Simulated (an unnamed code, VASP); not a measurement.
## Sb: VASP beside the unnamed code

INCAR

```
SYSTEM = Sb
PREC = Accurate ; ENCUT = 520
EDIFF = 1E-6 ; ISMEAR = 0
SIGMA = 0.15 ; LREAL = .FALSE.
LASPH = .TRUE. ; NELM = 100
ALGO = Normal ; ISIF = 2
LWAVE = .FALSE. ; LCHARG = .TRUE.
GGA = PE ; LELF = .TRUE.
LVHAR = .TRUE. ; NBANDS = 12
```

Contents of KPOINTS:

```
Automatic mesh
0
G
  12 12 12
  0 0 0
```

File POSCAR:

```
Sb
1.0
    2.1506003320      1.2416496806      3.7440000000
   -2.1506003320      1.2416496806      3.7440000000
    0.0000000000     -2.4832993611      3.7440000000
Sb
2
Direct
    0.1424915509      0.2411300712      0.2772342754
    0.7663600000      0.7663600000      0.7663600000
```

Input for the unnamed code:

```yaml
crystal:
  lattice:
    - [2.150600332, 1.2416496806, 3.744]
    - [-2.150600332, 1.2416496806, 3.744]
    - [0.0, -2.4832993611, 3.744]
  atoms:
    - { symbol: Sb, position: [0.1424915509, 0.2411300712, 0.2772342754] }
    - { symbol: Sb, position: [0.76636, 0.76636, 0.76636] }
basis:
  ecutwfc: 420
kpoints:
  mp_grid: { grid: [12, 12, 12] }
hamiltonian:
  xc: pbe
scf:
  occupations: { method: gaussian, width: 0.15 }
output:
  forces: true
  stress: true
  eigenvalues: true
```

Alike in both runs: task single point; functional PBE; k mesh 12 × 12 × 12; occupations gaussian, width 0.15 eV; no spin polarisation.

```csv
,VASP,unnamed code
version,VASP 6.6.1,unnamed code
potentials or method,"VASP PAW PBE potentials, release 64 (Sb)","scalar-relativistic, plane waves, PAW"
plane-wave cutoff (eV),520,420
valence electrons in the cell,10,30
```

```tsv
	VASP	unnamed code	unnamed code less VASP
gap on the k mesh at the Fermi level (eV)	none	none	-
pressure (GPa)	7.4	7.2	-0.25
traceless stress, the component that is largest in VASP (GPa)	4.16	4.05	-0.104
rms of the force components (eV/Å)	1.299	1.248	-0.0506
```

Atom by atom the forces differ by 0.051 eV/Å (rms over components). A gap of «none» marks a metal or a gap that the smearing closes. The functional is the same, so the differences come from potentials, cutoffs and numerics. VASP's potentials hold 10 valence electrons a cell and the unnamed code's 30, so a difference there can come from the potentials and not from the codes.

Neither program's run includes spin-orbit coupling.

Time and hardware:

- unnamed code: 42 s of wall time on 1 thread of an Arm Neoverse V2, started by `dft run input.yaml --threads 1 --pin off --max-ram 2560MiB --backend cpu --events-out ev --progress --plain --runs-dir out`.

Each run was timed once on a host shared with other jobs, which can slow it. A run may also have computed things that aren't shown. The unnamed code was a development build. These times show the scale of the cost.
